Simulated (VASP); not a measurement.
Set up this calculation in VASP 6.6.1, as the native input.

| Property | Result |
| --- | --- |
| Task | single point |
| Functional | PBEsol |
| Potentials or basis | VASP PAW PBE potentials, release 64 (B, P) |
| Cutoff | 500 eV |
| k mesh | 6 × 6 × 6 |
| Occupations | gaussian, width 0.05 eV |
| Spin | no spin polarisation |
| Dipole correction | no |
| Further INCAR settings | ALGO = Normal; EDIFF = 1e-06; NBANDS = 11 |

The structure of BP lies in POSCAR:

```
BP
1.0
    0.0000000000      2.2208219882      2.2208219882
    2.2208219882      0.0000000000      2.2208219882
    2.2208219882      2.2208219882      0.0000000000
B P
1 1
Direct
    0.0112570932      0.0112570932     -0.0112570932
    0.2460712176      0.2460712176      0.2539287824
```

One way to write it, as run:

INCAR

```
  PREC = Accurate
  ENCUT = 500
  EDIFF = 1E-6
  ISMEAR = 0
  SIGMA = 0.05
  LREAL = False
  LASPH = True
  NELM = 120
  ALGO = Normal
  ISIF = 2
  LWAVE = False
  LCHARG = False
  GGA = PS
  NBANDS = 11
  GGA_COMPAT = False
```

KPOINTS

```
regular mesh
0
Gamma
  6 6 6
```

Potentials or basis: VASP PAW PBE potentials, release 64 (B, P).

Run with:

```sh
$ cat potpaw_PBE.64/B/POTCAR potpaw_PBE.64/P/POTCAR > POTCAR
$ mpirun -np 1 vasp_std > vasp.out
```

Results of the run:

```
Pressure               : 10.6 GPa
Largest force          : 1.450 eV/Å
Band gap on the k mesh : 0.48 eV, indirect (least direct gap 2.57 eV)
```

Caveat: the PAW data sets were made with another functional, which shifts forces and pressure a little.

Wall time 7.8 s on 1 thread of Intel(R) Xeon(R) Platinum 8375C CPU @ 2.90GHz (Ice Lake), on a shared host, peak memory 0.13 GiB.
